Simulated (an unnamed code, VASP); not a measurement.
## Two plane-wave programs on LaCo12Si22

```
Co Si La
1.0
     0.00000    5.36029    5.36029
     5.36029    0.00000    5.36029
     8.04043    8.04043    0.00000
Co Si La
12 22 1
Direct
  0.01031 0.01060 0.99190
  0.02205 0.02232 0.31897
  0.02485 0.02513 0.65586
  0.98875 0.51139 0.99851
  0.99565 0.51909 0.32955
  0.93907 0.56930 0.66440
  0.51110 0.98902 0.99852
  0.51882 0.99592 0.32955
  0.56902 0.93935 0.66440
  0.48527 0.48557 0.00969
  0.49687 0.49715 0.33615
  0.48362 0.48390 0.67304
  0.37419 0.37446 0.25457
  0.13285 0.13313 0.07392
  0.14343 0.14371 0.40648
  0.36401 0.36428 0.92220
  0.39046 0.87229 0.24756
  0.11687 0.63529 0.08073
  0.39466 0.85804 0.58045
  0.12210 0.65037 0.40870
  0.38505 0.85718 0.91990
  0.11388 0.65146 0.74766
  0.87202 0.39074 0.24756
  0.63500 0.11716 0.08072
  0.85776 0.39493 0.58045
  0.65009 0.12238 0.40870
  0.85689 0.38533 0.91990
  0.65118 0.11416 0.74766
  0.88998 0.89026 0.24134
  0.61735 0.61763 0.08705
  0.91307 0.91335 0.56216
  0.61882 0.61910 0.42201
  0.88781 0.88809 0.90710
  0.59498 0.59526 0.76654
  0.25474 0.25503 0.66447
```

Alike in both runs: functional PBE; k mesh 3 × 3 × 2; occupations methfessel-paxton of order 1, width 0.1 eV; no spin polarisation.

The unnamed code relaxed the structure, and its values are those at the end. VASP's run is a single point on that final structure, the one shown.

|  | VASP | unnamed code |
| --- | --- | --- |
| version | VASP 6.6.1 | unnamed code |
| potentials or method | VASP PAW PBE potentials, release 64 (Co, Si, La) | plane-wave PAW DFT |
| plane-wave cutoff (eV) | 520 | 420 |
| valence electrons in the cell | 207 | 303 |

```csv
,VASP,unnamed code,unnamed code less VASP
rms of the force components (eV/Å),0.009,0.005,-0.0039
```

With one functional, cell and mesh, what is left measures potentials, basis and numerics. VASP's potentials hold 207 valence electrons a cell and the unnamed code's 303, so a difference there can come from the potentials and not from the codes.

Spin-orbit coupling is off throughout.

Run times:

- unnamed code: 69 s of wall time on 8 threads of an Intel Xeon 6975P-C (Granite Rapids), started by `dft run input.yaml --threads 8 --pin off --max-ram 18841MiB --backend cpu --events-out ev --progress --plain --runs-dir out`.

Each time is that of a single run on a shared host, so it is rough. The unnamed code's time covers its whole relaxation, of 9 steps. The unnamed code was a development build.
